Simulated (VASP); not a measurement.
Write the native input for VASP 6.6.1 that does the following.

```yaml
Task: single point
Functional: PBEsol
Potentials_or_basis: VASP PAW PBE potentials, release 64 (B, N)
Cutoff: 520 eV
k_mesh: 6 × 6 × 10
Occupations: gaussian, width 0.05 eV
Spin: no spin polarisation
Dipole_correction: no
Further_INCAR_settings: ALGO = Normal; EDIFF = 1e-07; NBANDS = 26
```

The structure of BN lies in POSCAR:

```
BN
1.0
    4.5302000000      0.0000000000      0.0000000000
    0.0000000000      4.5302000000      0.0000000000
    0.0000000000      0.0000000000      2.2335000000
B N
4 4
Direct
    0.1741337327      0.8258662673      0.5000000000
    0.3258662673      0.3258662673      0.0000000000
    0.6741337327      0.6741337327      0.0000000000
    0.8258662673      0.1741337327      0.5000000000
    0.8123909516      0.8123909516      0.5000000000
    0.3123909516      0.6876090484      0.0000000000
    0.6876090484      0.3123909516      0.0000000000
    0.1876090484      0.1876090484      0.5000000000
```

One way to write it, as run:

INCAR

```
SYSTEM = BN
  ALGO = Normal
  EDIFF = 1E-7
  ENCUT = 520
  GGA = PS
  ISIF = 2
  ISMEAR = 0
  LASPH = .TRUE.
  LCHARG = .FALSE.
  LREAL = .FALSE.
  LWAVE = .FALSE.
  NBANDS = 26
  NELM = 80
  PREC = Accurate
  SIGMA = 0.05
```

KPOINTS

```
k-points
0
G
  6 6 10
  0 0 0
```

Potentials or basis: VASP PAW PBE potentials, release 64 (B, N).

Command:

```sh
$ cat potpaw_PBE.64/B/POTCAR potpaw_PBE.64/N/POTCAR > POTCAR
$ mpirun -np 1 vasp_std > vasp.out
```

It gave:

| Property | Result |
| --- | --- |
| Pressure | 45.2 GPa |
| Largest force | 1.814 eV/Å |
| Band gap on the k mesh | 3.60 eV (least direct gap 4.80 eV) |

Caveat: the stress differs along the axes, from -14 to 163 GPa; the PAW data sets were made with another functional, which shifts forces and pressure a little.

Run time: 75 s on 1 thread of Intel(R) Xeon(R) Platinum 8375C CPU @ 2.90GHz (Ice Lake), with other jobs on the host, peak memory 0.18 GiB.
